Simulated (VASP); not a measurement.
A run of VASP 6.6.1:

Contents of INCAR:

```
SYSTEM = Ti3Se
ALGO = Normal
EDIFF = 1E-6
ENCUT = 500
GGA = PE
GGA_COMPAT = .False.
ISIF = 2
ISMEAR = 0
ISPIN = 2
LASPH = .True.
LCHARG = .False.
LMAXMIX = 4
LORBIT = 11
LREAL = .False.
LWAVE = .False.
MAGMOM = 1 1 1 0
NBANDS = 33
NELM = 200
PREC = Accurate
SIGMA = 0.1
```

KPOINTS

```
k-points
0
Gamma
  6 6 2
  0 0 0
```

The input POSCAR:

```
Ti3Se
1.0
    3.1974455988      0.0000000000      0.0000000000
   -1.5987227994      2.7690691158      0.0000000000
    0.0000000000      0.0000000000      7.9427450000
Ti Se
3 1
Direct
    0.3333333300      0.6666666700      0.2270980000
    0.3333333300      0.6666666700      0.7729020000
    0.6666666700      0.3333333300      0.5000000000
    0.0000000000      0.0000000000      0.0000000000
```

Potentials or basis: VASP PAW PBE potentials, release 64 (Ti_sv, Se).

Launch:

```bash
$ cat potpaw_PBE.64/Ti_sv/POTCAR potpaw_PBE.64/Se/POTCAR > POTCAR
$ mpirun -np 1 vasp_std > vasp.out
```

Hardware: 1 thread of Intel Xeon 8481C, on a shared host.

Question: Estimate the wall time of this run.

Answer: Run time: 93 s on 1 thread of Intel Xeon 8481C, on a shared host, peak memory 0.22 GiB. Counts: scf iterations 19, k points 14.
